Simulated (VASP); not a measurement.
Set up this calculation in VASP 6.6.1, as the native input.

```yaml
Task: single point
Functional: PBE
Potentials_or_basis: VASP PAW PBE potentials, release 64 (Hf_pv, S, Se)
Cutoff: 400 eV
k_mesh: 4 × 4 × 1
Occupations: gaussian, width 0.01 eV
Spin: no spin polarisation
Dipole_correction: yes
Further_INCAR_settings: ALGO = Normal; EDIFF = 1e-06; NBANDS = 18; NELMDL = -8
```

The structure of HfSeS lies in POSCAR:

```
HfSeS
1.0
    3.7102804662      0.0000000000      0.0000000000
   -1.8551402331      3.2131971389      0.0000000000
    0.0000000000      0.0000000000     30.6188255920
Hf S Se
1 1 1
Direct
    0.0000000000      0.0000000000      0.2963609552
    0.3333333333      0.6666666667      0.3413978378
    0.6666666667      0.3333333333      0.2440516448
```

The input as run:

INCAR

```
  ALGO = Normal
  DIPOL = 0.5 0.5 0.294
  EDIFF = 1E-6
  ENCUT = 400
  GGA = PE
  GGA_COMPAT = F
  IDIPOL = 3
  ISIF = 2
  ISMEAR = 0
  LASPH = T
  LCHARG = F
  LDIPOL = T
  LREAL = F
  LWAVE = F
  NBANDS = 18
  NELM = 120
  NELMDL = -8
  PREC = Accurate
  SIGMA = 0.01
```

KPOINTS

```
k-points
0
Gamma
  4 4 1
```

Potentials or basis: VASP PAW PBE potentials, release 64 (Hf_pv, S, Se).

Launch:

```console
$ cat potpaw_PBE.64/Hf_pv/POTCAR potpaw_PBE.64/S/POTCAR potpaw_PBE.64/Se/POTCAR > POTCAR
$ mpirun -np 1 vasp_std > vasp.out
```

It gave:

| Property | Result |
| --- | --- |
| Largest force | 0.163 eV/Å |
| Band gap on the k mesh | 0.86 eV (least direct gap 1.60 eV) |

Caveat: the k points lie up to 0.49 Å⁻¹ apart; spin-orbit coupling is left out, which moves the levels of the heavy elements.

Wall time 100 s on 1 thread of Intel(R) Xeon(R) Processor (Emerald Rapids), on a shared host, peak memory 0.32 GiB.
